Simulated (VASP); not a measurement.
# PtSeO in VASP: settings compared

Aim: see how the results for PtSeO move with the level of theory and the settings. Levels: PBE, r2SCAN. Tasks: single point, relaxation of cell and atoms.

Program: VASP 6.6.1. These are calculated values, not measurements. Logs are shortened: lines on timing, memory, paths and dates and some standing lists are left out, and cuts for length are marked.

**1. The cell of the first run**

The cell holds a slab with vacuum, 3 atoms: a = 3.481 Å, b = 3.481 Å, c = 29.296 Å, α = 90.00°, β = 90.00°, γ = 120.00°.

**2. Single point, PBE**

File INCAR:

```
SYSTEM = PtSeO
PREC = Accurate ; ENCUT = 520
EDIFF = 1E-6 ; ISMEAR = -1
SIGMA = 0.02 ; LREAL = .FALSE.
LASPH = .TRUE. ; NELM = 100
ALGO = Normal ; ISIF = 2
LWAVE = .FALSE. ; LCHARG = .TRUE.
LDIPOL = .TRUE. ; IDIPOL = 3
DIPOL = 0.5 0.5 0.307 ; GGA = PE
LELF = .TRUE. ; LVHAR = .TRUE.
LVACPOTAV = .TRUE. ; NBANDS = 18
```

File KPOINTS:

```
Automatic mesh
0
G
  12 12 1
  0 0 0
```

File POSCAR:

```
PtSeO
1.0
    3.4809974777      0.0000000000      0.0000000000
   -1.7404987389      3.0146322462      0.0000000000
    0.0000000000      0.0000000000     29.2963762120
Pt O Se
1 1 1
Direct
    0.0000000000      0.0000000000      0.3113037595
    0.3333333333      0.6666666667      0.3434865359
    0.6666666667      0.3333333333      0.2668253954
```

Potentials or basis: VASP PAW PBE potentials, release 64 (Pt, O, Se).

The run is started by

```console
$ cat potpaw_PBE.64/Pt/POTCAR potpaw_PBE.64/O/POTCAR potpaw_PBE.64/Se/POTCAR > POTCAR
$ mpirun -np 1 vasp_std > vasp.out
```

OUTCAR:

```text
SYSTEM = PtSeO
   PREC = Accurate
   ENCUT = 520
   EDIFF = 1E-6
   ISMEAR = -1
   LREAL = .FALSE.
   LASPH = .TRUE.
   NELM = 100
   ISIF = 2
   GGA = PE

 ion  position               nearest neighbor table
   1  0.000  0.000  0.311-   2 2.22   2 2.22   2 2.22   3 2.40   3 2.40   3 2.40
   2  0.333  0.667  0.343-   1 2.22   1 2.22   1 2.22
   3  0.667  0.333  0.267-   1 2.40   1 2.40   1 2.40

  LATTYP: Found a hexagonal cell.
 ALAT       =     3.4809974777
 C/A-ratio  =     8.4160865958

  Lattice vectors:

 A1 = (   3.4809974777,   0.0000000000,   0.0000000000)
 A2 = (  -1.7404987389,   3.0146322462,   0.0000000000)
 A3 = (   0.0000000000,   0.0000000000,  29.2963762120)

Analysis of symmetry for initial positions (statically):
=====================================================================
 Subroutine PRICEL returns:
 Original cell was already a primitive cell.

 Routine SETGRP: Setting up the symmetry group for a
 hexagonal supercell.

 Subroutine GETGRP returns: Found  6 space group operations
 (whereof  6 operations were pure point group operations)
 out of a pool of 24 trial point group operations.

The static configuration has the point symmetry C_3v.

Analysis of symmetry for dynamics (positions and initial velocities):
=====================================================================
 Subroutine PRICEL returns:
 Original cell was already a primitive cell.

 Routine SETGRP: Setting up the symmetry group for a
 hexagonal supercell.

 Subroutine GETGRP returns: Found  6 space group operations
 (whereof  6 operations were pure point group operations)
 out of a pool of 24 trial point group operations.

The dynamic configuration has the point symmetry C_3v.

 Subroutine INISYM returns: Found  6 space group operations
 (whereof  6 operations are pure point group operations),
 and found     1 'primitive' translations

----------------------------------------------------------------------------------------

                                     Primitive cell

  volume of cell :     307.4340

  direct lattice vectors                    reciprocal lattice vectors
     3.480997478  0.000000000  0.000000000     0.287273980  0.165857710  0.000000000
    -1.740498739  3.014632246  0.000000000     0.000000000  0.331715419  0.000000000
     0.000000000  0.000000000 29.296376212     0.000000000  0.000000000  0.034133914

  length of vectors
     3.480997478  3.480997478 29.296376212     0.331715419  0.331715419  0.034133914

  position of ions in fractional coordinates (direct lattice)
     0.000000000  0.000000000  0.311303759
     0.333333333  0.666666667  0.343486536
     0.666666667  0.333333333  0.266825395

  ion indices of the primitive-cell ions
   primitive index   ion index
                 1           1
                 2           2
                 3           3

----------------------------------------------------------------------------------------

 KPOINTS: Automatic mesh

Automatic generation of k-mesh.
 Grid dimensions read from file:
 generate k-points for:   12   12    1

 Generating k-lattice:

  Cartesian coordinates                     Fractional coordinates (reciprocal lattice)
     0.023939498  0.013821476  0.000000000     0.083333333 -0.000000000  0.000000000
     0.000000000  0.027642952  0.000000000     0.000000000  0.083333333  0.000000000
     0.000000000  0.000000000  0.034133914     0.000000000  0.000000000  1.000000000

  Length of vectors
     0.027642952  0.027642952  0.034133914

  Shift w.r.t. Gamma in fractional coordinates (k-lattice)
     0.000000000  0.000000000  0.000000000

 Subroutine IBZKPT returns following result:
 ===========================================

 Found     19 irreducible k-points:

 Following reciprocal coordinates:
            Coordinates               Weight
  0.000000  0.000000  0.000000      1.000000
  0.083333  0.000000  0.000000      6.000000
  0.166667  0.000000  0.000000      6.000000
  0.250000  0.000000  0.000000      6.000000
  0.333333  0.000000  0.000000      6.000000
  0.416667  0.000000  0.000000      6.000000
[... 11 lines left out ...]
  0.333333  0.250000  0.000000     12.000000
  0.333333  0.333333  0.000000      2.000000
   k-points           NKPTS =     19   k-points in BZ     NKDIM =     19   number of bands    NBANDS=     18
   number of dos      NEDOS =    301   number of ions     NIONS =      3
   total plane-waves  NPLWV = 175616
   dimension x,y,z NGX =    28 NGY =   28 NGZ =  224
   dimension x,y,z NGXF=    56 NGYF=   56 NGZF=  448
   ions per type =               1   1   1
   NGX,Y,Z   is equivalent  to a cutoff of  13.37, 13.37, 12.71 a.u.
   NGXF,Y,Z  is equivalent  to a cutoff of  26.74, 26.74, 25.42 a.u.
 SYSTEM =  PtSeO
   PREC   = accura    normal or accurate (medium, high low for compatibility)
   ISTART =      0    job   : 0-new  1-cont  2-samecut
   ICHARG =      2    charge: 1-file 2-atom 10-const
   ISPIN  =      1    spin polarized calculation?
[... 27 lines left out ...]
  Fermi-wavevector in a.u.,A,eV,Ry     =   0.679670  1.284391  6.285238  0.461952
  Thomas-Fermi vector in A             =   1.757936
   LORBIT       =      0    0 simple, 1 ext, 2 COOP (PROOUT), +10 PAW based schemes
   GGA     = PE    functional components
   LHFCALC =     F    Hartree Fock is set to
   AEXX    =    0.0000 exact exchange contribution
   IVDW    =     0    specifies the selected vdW correction
   LEPSILON=     F    determine dielectric tensor
   LRPA    =     F    only Hartree local field effects (RPA)
 non-spin polarized calculation
  energy-cutoff  :      520.00
  volume of cell :      307.43
 maximum number of plane-waves:      8365
 NGX is ok and might be reduce to    28
   NGX = 13   NGY = 13   NGZ =109

 number of electron      22.0000000 magnetization

 dipolmoment           0.000000      0.000000      0.159953 electrons x Angstroem

 Free energy of the ion-electron system (eV)
  ---------------------------------------------------
  ext. energy  EPLUGINS =         0.00000000
  ---------------------------------------------------
  free energy    TOTEN  =       -15.23084601 eV

  energy without entropy =      -15.23084601  energy(sigma->0) =      -15.23084601

 E-fermi :  -4.0384     XC(G=0):  -2.1182

 val. band max:       -4.4760208269   @ k =   0.1667   0.0833   0.0000
 cond. band min:      -3.6360310203   @ k =   0.3333   0.3333   0.0000
 fundamental gap:      0.8399898066
 Fermi energy:        -4.0383701959

 k-point     1 :       0.0000    0.0000    0.0000
  band No.  band energies     occupation
      1     -21.6134      2.00000
      2     -18.5279      2.00000
      3     -10.1924      2.00000
      4     -10.1924      2.00000
      5      -9.9061      2.00000
      6      -7.3250      2.00000
[... 10 lines left out ...]
     17       1.7708      0.00000
     18       2.3989      0.00000

 k-point     2 :       0.0833    0.0000    0.0000
  band No.  band energies     occupation
      1     -21.5777      2.00000
      2     -18.5052      2.00000
      3     -10.2802      2.00000
      4     -10.1334      2.00000
      5      -9.7122      2.00000
      6      -7.5054      2.00000
[... 10 lines left out ...]
     17       1.8998      0.00000
     18       2.7545      0.00000

 k-point     3 :       0.1667    0.0000    0.0000
  band No.  band energies     occupation
      1     -21.4840      2.00000
      2     -18.4300      2.00000
      3     -10.3150      2.00000
      4      -9.9734      2.00000
      5      -9.4077      2.00000
      6      -8.0171      2.00000
[... 10 lines left out ...]
     17       2.2310      0.00000
     18       3.1209      0.00000

 k-point     4 :       0.2500    0.0000    0.0000
  band No.  band energies     occupation
      1     -21.3664      2.00000
      2     -18.2902      2.00000
      3     -10.2473      2.00000
      4      -9.7702      2.00000
      5      -9.4003      2.00000
      6      -8.3732      2.00000
[... 270 lines left out ...]
      4      -9.5817      2.00000
      5      -9.1860      2.00000
      6      -8.7470      2.00000
[... 10 lines left out ...]
     17       4.4033      0.00000
     18       4.4976      0.00000

 k-point    18 :       0.3333    0.2500    0.0000
  band No.  band energies     occupation
      1     -21.1509      2.00000
      2     -17.7252      2.00000
      3     -10.5986      2.00000
      4      -9.7836      2.00000
      5      -8.9846      2.00000
      6      -8.5138      2.00000
[... 10 lines left out ...]
     17       4.8520      0.00000
     18       5.0777      0.00000

 k-point    19 :       0.3333    0.3333    0.0000
  band No.  band energies     occupation
      1     -21.1418      2.00000
      2     -17.6821      2.00000
      3     -10.4216      2.00000
      4     -10.0240      2.00000
      5      -8.9918      2.00000
      6      -8.3756      2.00000
[... 10 lines left out ...]
     17       4.7893      0.00000
     18       5.9095      0.00000

------------------------ aborting loop because EDIFF is reached ----------------------------------------

  FORCE on cell =-STRESS in cart. coord.  units (eV):
  Direction    XX          YY          ZZ          XY          YZ          ZX
  --------------------------------------------------------------------------------------
  -------------------------------------------------------------------------------------
  Total        0.0254567      0.0254567     -0.0128644     -0.0000000      0.0000000     -0.0000000
  in kB        0.1326661      0.1326661     -0.0670422     -0.0000000      0.0000000     -0.0000000
  external PRESSURE =       0.0660967 kB  Pullay stress =       0.0000000 kB

 VOLUME and BASIS-vectors are now :
 -----------------------------------------------------------------------------
  energy-cutoff  :      520.00
  volume of cell :      307.43
      direct lattice vectors                 reciprocal lattice vectors
     3.480997478  0.000000000  0.000000000     0.287273980  0.165857710  0.000000000
    -1.740498739  3.014632246  0.000000000     0.000000000  0.331715419  0.000000000
     0.000000000  0.000000000 29.296376212     0.000000000  0.000000000  0.034133914

 POSITION                                       TOTAL-FORCE (eV/Angst)
 -----------------------------------------------------------------------------------
      0.00000      0.00000      9.12007        -0.000000      0.000000      0.014400
     -0.00000      2.00975     10.06291        -0.000000      0.000000     -0.001523
      1.74050      1.00488      7.81702         0.000000     -0.000000     -0.012876
 -----------------------------------------------------------------------------------
    total drift:                                0.000001     -0.000000     -0.000143

  FREE ENERGIE OF THE ION-ELECTRON SYSTEM (eV)
  ---------------------------------------------------
  free  energy   TOTEN  =       -15.2308460081 eV

  energy  without entropy=      -15.2308460081  energy(sigma->0) =      -15.23084601

 vacuum level on the upper side and lower side of the slab         3.176         0.420
```

It took 2.4 min on 1 thread of Intel Xeon 6975P-C (Granite Rapids), shared host; peak memory 0.49 GiB.

What came out:

| Property | Result |
| --- | --- |
| Free energy | -15.2308 eV |
| Largest force | 0.014 eV/Å |
| Band gap on the k mesh | 0.84 eV (least direct gap 1.23 eV) |

Forces in eV/Å, atoms in the order of the input:
```
Pt   0.000  0.000  0.014
O    0.000  0.000 -0.002
Se   0.000  0.000 -0.013
```

Caveat: spin-orbit coupling is left out, which moves the levels of the heavy elements.

**3. Single point, r2SCAN**

This run uses another cell than the first one.

File POSCAR:

```
PtSeO
1.0
    3.4379100751      0.0000000000      0.0000000000
   -1.7189550376      2.9773174610      0.0000000000
    0.0000000000      0.0000000000     29.2963762120
Pt O Se
1 1 1
Direct
    0.0000000000      0.0000000000      0.3114578267
    0.3333333333      0.6666666667      0.3434677413
    0.6666666667      0.3333333333      0.2666901228
```

File INCAR.step1:

```
PREC = Accurate
ENCUT = 520
ISMEAR = -1
SIGMA = 0.02
LREAL = F
LASPH = T
NELM = 80
LDIPOL = T
IDIPOL = 3
DIPOL = 0.5 0.5 0.307
NBANDS = 18
GGA = PE
ALGO = Normal
EDIFF = 1E-4
LWAVE = T
LCHARG = F
```

File INCAR.step2:

```
PREC = Accurate
ENCUT = 520
EDIFF = 1E-6
ISMEAR = -1
SIGMA = 0.02
LREAL = F
LASPH = T
NELM = 80
ALGO = Normal
ISIF = 2
LWAVE = F
LCHARG = F
LDIPOL = T
IDIPOL = 3
DIPOL = 0.5 0.5 0.307
METAGGA = R2SCAN
LMIXTAU = T
NBANDS = 18
ISTART = 1
```

File KPOINTS:

```
regular mesh
0
Gamma
  12 12 1
```

Potentials or basis: VASP PAW PBE potentials, release 64 (Pt, O, Se).

The run is started by

```console
$ cat potpaw_PBE.64/Pt/POTCAR potpaw_PBE.64/O/POTCAR potpaw_PBE.64/Se/POTCAR > POTCAR
$ cp INCAR.step1 INCAR
$ mpirun -np 1 vasp_std > vasp.out
$ cp INCAR.step2 INCAR
$ mpirun -np 1 vasp_std > vasp.out
```

Wall time 8.5 min (1 thread of Intel Xeon 6975P-C (Granite Rapids), shared host); peak memory 0.51 GiB.

It converged, with:

```yaml
Free_energy: -72.5287 eV
Largest_force: 0.044 eV/Å
Band_gap_on_the_k_mesh: 1.00 eV (least direct gap 1.42 eV)
```

Forces on the atoms (eV/Å):
```
Pt   0.000  0.000 -0.003
O    0.000  0.000  0.044
Se   0.000  0.000 -0.041
```

Levels at points of the mesh, in eV from the valence-band top:
```csv
k point,band 7,band 8,band 9,band 10,band 11,band 12,band 13,band 14,band 15,band 16
"(0.00, 0.00, 0.00)",-3.07,-1.90,-0.80,-0.80,-0.42,3.42,3.42,4.58,5.36,5.92
"(0.50, 0.00, 0.00)",-2.79,-2.78,-2.00,-1.90,-1.01,2.32,2.98,5.68,7.38,9.23
```

Caveat: the PAW data sets were made with another functional, which shifts forces and pressure a little; spin-orbit coupling is left out, which moves the levels of the heavy elements.

**4. Single point, r2SCAN**

This run uses another cell than the first one.

POSCAR is that of step 3.

INCAR.step1, as its differences from that of step 3:

```diff
@@ -2,7 +2,7 @@
 ENCUT = 520
-ISMEAR = -1
-SIGMA = 0.02
+ISMEAR = 0
+SIGMA = 0.01
 LREAL = F
 LASPH = T
-NELM = 80
+NELM = 100
 LDIPOL = T
```

INCAR.step2, as its differences from that of step 3:

```diff
@@ -2,8 +2,8 @@
 ENCUT = 520
-EDIFF = 1E-6
-ISMEAR = -1
-SIGMA = 0.02
+EDIFF = 1E-7
+ISMEAR = 0
+SIGMA = 0.01
 LREAL = F
 LASPH = T
-NELM = 80
+NELM = 100
 ALGO = Normal
```

File KPOINTS:

```
Automatic mesh
0
Gamma
  12 12 1
```

The run is started by

```console
$ cat potpaw_PBE.64/Pt/POTCAR potpaw_PBE.64/O/POTCAR potpaw_PBE.64/Se/POTCAR > POTCAR
$ cp INCAR.step1 INCAR
$ mpirun -np 1 vasp_std > vasp.out
$ cp INCAR.step2 INCAR
$ mpirun -np 1 vasp_std > vasp.out
```

Run time: 9.8 min. Hardware: 1 thread of Intel Xeon 6975P-C (Granite Rapids), shared host; peak memory 0.52 GiB.

It converged, with:

| Item | Value |
| --- | --- |
| Free energy | -72.5287 eV |
| Largest force | 0.044 eV/Å |
| Band gap on the k mesh | 1.00 eV (least direct gap 1.42 eV) |

Forces in eV/Å, atoms in the order of the input:
```
Pt   0.000  0.000 -0.003
O    0.000  0.000  0.044
Se   0.000  0.000 -0.041
```

Levels at points of the mesh, in eV from the valence-band top:
| k point | band 8 | band 9 | band 10 | band 11 | band 12 | band 13 | band 14 | band 15 |
| --- | --- | --- | --- | --- | --- | --- | --- | --- |
| (0.00, 0.00, 0.00) | -1.90 | -0.80 | -0.80 | -0.42 | 3.42 | 3.42 | 4.58 | 5.37 |
| (0.50, 0.00, 0.00) | -2.78 | -2.00 | -1.90 | -1.01 | 2.32 | 2.98 | 5.68 | 7.38 |

Caveat: the PAW data sets were made with another functional, which shifts forces and pressure a little; spin-orbit coupling is left out, which moves the levels of the heavy elements.

**5. Relaxation of cell and atoms, PBE**

This run uses another cell than the first one.

File INCAR:

```
SYSTEM = PtSeO
PREC = Accurate
ENCUT = 600
EDIFF = 1E-6
ISMEAR = -1
SIGMA = 0.02
LREAL = .False.
LASPH = .True.
NELM = 80
ALGO = Normal
ISIF = 3
LWAVE = .False.
LCHARG = .False.
LDIPOL = .True.
IDIPOL = 3
DIPOL = 0.5 0.5 0.500
GGA = PE
IBRION = 2
NSW = 80
EDIFFG = -0.005
```

File KPOINTS:

```
regular mesh
0
Gamma
  12 12 1
  0 0 0
```

File POSCAR:

```
PtSeO
1.0
    3.3816526100      0.0000000000      0.0000000000
   -1.6908263050      2.9285970670      0.0000000000
    0.0000000000      0.0000000000     18.0000000000
Pt O Se
1 1 1
Direct
    0.0000000000      0.0000000000      0.5000000000
    0.3333333333      0.6666666667      0.5763385585
    0.6666666667      0.3333333333      0.4236614415
```

The run is started by

```console
$ cat potpaw_PBE.64/Pt/POTCAR potpaw_PBE.64/O/POTCAR potpaw_PBE.64/Se/POTCAR > POTCAR
$ mpirun -np 1 vasp_std > vasp.out
```

Wall time 17 min (1 thread of Intel Xeon 6975P-C (Granite Rapids), shared host); peak memory 0.4 GiB.

It converged, with:

```
Free energy                           : -15.2338 eV
Relaxed cell                          : a = 3.481 Å, b = 3.481 Å, c = 16.086 Å, α = 90.00°, β = 90.00°, γ = 120.00°
Space group after relaxing (to 0.1 Å) : P3m1 (No. 156)
Energy gained by relaxing             : 237.3 meV/atom
Ionic steps                           : 43
Largest force after relaxing          : 0.003 eV/Å
Band gap on the k mesh                : 0.84 eV (least direct gap 1.22 eV)
```

Forces in eV/Å, atoms in the order of the input:
```
Pt   0.000  0.000 -0.003
O    0.000  0.000  0.003
Se   0.000  0.000  0.000
```

Step by step:
```csv
step,energy change (eV),largest force (eV/Å),pressure (GPa),volume (Å³)
1,0.0000,3.2479,-1.41,178.26
3,-0.6418,0.4023,0.54,165.54
5,-0.6955,0.4887,-0.72,171.28
7,-0.7100,0.2129,0.03,169.27
9,-0.7117,0.0118,0.04,169.13
11,-0.7117,0.0188,0.04,169.13
13,-0.7118,0.0165,-0.01,169.31
15,-0.7118,0.0125,0.02,169.21
17,-0.7118,0.0070,0.00,169.23
19,-0.7118,0.0146,0.01,169.17
21,-0.7118,0.0161,0.00,169.15
23,-0.7118,0.0192,0.01,169.10
25,-0.7119,0.0166,0.00,169.02
27,-0.7119,0.0040,-0.02,168.99
29,-0.7119,0.0063,-0.02,169.00
31,-0.7119,0.0055,-0.02,168.99
33,-0.7119,0.0112,0.00,168.91
35,-0.7119,0.0206,0.02,168.81
37,-0.7119,0.0158,0.01,168.86
39,-0.7119,0.0152,0.01,168.87
41,-0.7119,0.0059,-0.01,168.92
43,-0.7119,0.0032,0.00,168.82
```

Final structure:
```
Pt O Se
1.0
     3.48115    0.00000    0.00000
    -1.74057    3.01476    0.00000
     0.00000    0.00000   16.08573
Pt O Se
1 1 1
Cartesian
  0.0000 0.0000 8.1635
  0.0000 2.0098 9.1056
  1.7406 1.0049 6.8595
```

Levels at points of the mesh, in eV from the valence-band top:
```
           k point  band 7  band 8  band 9  band 10  band 11  band 12  band 13  band 14  band 15
(0.00, 0.00, 0.00)   -2.85   -1.73   -0.80    -0.80    -0.41     3.08     3.08     3.92     5.33
(0.50, 0.00, 0.00)   -2.63   -2.60   -1.90    -1.77    -0.97     1.99     2.67     5.16     6.71
```

Caveat: spin-orbit coupling is left out, which moves the levels of the heavy elements.

**6. Overview**

| task | level | cell | cutoff (eV) | smearing | gap on the mesh (eV) | largest force (eV/Å) |
| --- | --- | --- | --- | --- | --- | --- |
| single point | PBE | a = 3.481, b = 3.481, c = 29.296 Å, angles 90.0, 90.0, 120.0°, 3 atoms, atomic positions A | 520 | fermi-dirac 0.02 eV | 0.84 | 0.01 |
| single point | r2SCAN | a = 3.438, b = 3.438, c = 29.296 Å, angles 90.0, 90.0, 120.0°, 3 atoms, atomic positions A | 520 | fermi-dirac 0.02 eV | 1.00 | 0.04 |
| single point | r2SCAN | a = 3.438, b = 3.438, c = 29.296 Å, angles 90.0, 90.0, 120.0°, 3 atoms, atomic positions A | 520 | gaussian 0.01 eV | 1.00 | 0.04 |
| relaxation of cell and atoms | PBE | relaxed from a = 3.382, b = 3.382, c = 18.000 Å, angles 90.0, 90.0, 120.0°, 3 atoms, atomic positions B | 600 | fermi-dirac 0.02 eV | 0.84 | - |

Alike in all rows: potentials or basis VASP PAW PBE potentials, release 64 (Pt, O, Se); no spin polarisation; k mesh 12 × 12 × 1.

Caveats: spin-orbit coupling is left out, which moves the levels of the heavy elements; the PAW data sets were made with another functional, which shifts forces and pressure a little (at least some runs).

Absolute energies hang on the potentials; compare differences alone.
